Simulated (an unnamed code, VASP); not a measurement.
## GaN in VASP and in the unnamed code

The input INCAR:

```
SYSTEM = GaN
PREC = Accurate
ENCUT = 520
EDIFF = 1E-6
ISMEAR = 0
SIGMA = 0.04
LREAL = .FALSE.
LASPH = .TRUE.
NELM = 120
ALGO = Normal
ISIF = 2
LWAVE = .FALSE.
LCHARG = .TRUE.
LDIPOL = .TRUE.
IDIPOL = 3
DIPOL = 0.5 0.5 0.301
GGA = PE
LELF = .TRUE.
LVHAR = .TRUE.
LVACPOTAV = .TRUE.
NBANDS = 16
GGA_COMPAT = .FALSE.
NELMDL = -8
```

The input KPOINTS:

```
Automatic mesh
0
G
  12 12 1
  0 0 0
```

POSCAR

```
GaN
1.0
    3.2431351871      0.0000000000      0.0000000000
   -1.6215675935      2.8086374599      0.0000000000
    0.0000000000      0.0000000000     23.1800000000
Ga N
1 1
Direct
    0.3333333333      0.6666666667      0.3014421249
    0.6666666667      0.3333333333      0.3014269983
```

Input for the unnamed code:

```yaml
crystal:
  lattice:
    - [3.2431350725, 0.0, 0.0]
    - [-1.6215675362, 2.8086373607, 0.0]
    - [0.0, 0.0, 23.18]
  atoms:
    - { symbol: Ga, position: [0.3333333333, 0.6666666667, 0.3014425579] }
    - { symbol: "N", position: [0.6666666667, 0.3333333333, 0.3014274398] }
basis:
  ecutwfc: 420
kpoints:
  mp_grid: { grid: [12, 12, 1] }
hamiltonian:
  xc: pbe
  pseudopotentials: { kind: paw, paw: { folder: soft_1 } }
scf:
  occupations: { method: gaussian, width: 0.04 }
  n_extra_bands: 6
  max_iter: 160
output:
  forces: true
  eigenvalues: true
  write_density: true
  write_potential: true
  elf: true
  volumetric_format: npy
efield:
  axis: 3
  dipole_correction: true
```

Alike in both runs: task single point; functional PBE; k mesh 12 × 12 × 1; occupations gaussian, width 0.04 eV; no spin polarisation.

|  | VASP | unnamed code |
| --- | --- | --- |
| version | VASP 6.6.1 | unnamed code |
| potentials or method | VASP PAW PBE potentials, release 64 (Ga_d, N), cutoff 520 eV | scalar-relativistic, plane waves, PAW |
| valence electrons in the cell | 18 | 18 |

VASP gave:

```
gap on the k mesh at the Fermi level (eV) : 1.98
least direct gap on the mesh (eV)         : 2.36
```

**Question.** What did the unnamed code give for the same quantities?

**Answer.** gap on the k mesh at the Fermi level (eV): 1.98; least direct gap on the mesh (eV): 2.35.

The unnamed code's warnings: xc potential rough in thin density.

Time and hardware:

- unnamed code: 2.7 s of wall time on 2 threads of an Intel Xeon 6975P-C (Granite Rapids), started by `dft run input.yaml --threads 2 --pin off --max-ram 5120MiB --backend cpu --events-out ev --progress --plain --runs-dir out`.

Each run was timed once on a host shared with other jobs, which can slow it. A run may also have computed things that aren't shown. The unnamed code was a development build.
